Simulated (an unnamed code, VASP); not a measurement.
## ScAs3: VASP beside the unnamed code

```
Sc As
1.0
     4.24851    0.00000    0.00000
     0.00000    4.24851    0.00000
     0.00000    0.00000    4.24851
Sc As
1 3
Cartesian
  0.0000 0.0000 0.0000
  0.0000 2.1243 2.1243
  2.1243 0.0000 2.1243
  2.1243 2.1243 0.0000
```

Alike in both runs: functional PBE; k mesh 4 × 4 × 4; no spin polarisation.

The unnamed code relaxed the structure, and its values are those at the end. VASP's run is a single point on that final structure, the one shown.

|  | VASP | unnamed code |
| --- | --- | --- |
| version | VASP 6.6.1 | unnamed code |
| potentials or method | VASP PAW PBE potentials, release 64 (Sc_sv, As), cutoff 500 eV | PAW plane waves |
| occupations | fermi-dirac, width 0.1 eV | fermi-dirac |
| valence electrons in the cell | 26 | 56 |

```tsv
	VASP	unnamed code	unnamed code less VASP
gap on the k mesh at the Fermi level (eV)	none	none	-
pressure (GPa)	0.2	0.0	-0.21
```

A gap of «none» marks a metal or a gap that the smearing closes. VASP's potentials hold 26 valence electrons a cell and the unnamed code's 56, so a difference there can come from the potentials and not from the codes.

The k mesh is coarse, so the values compare programs but aren't converged.
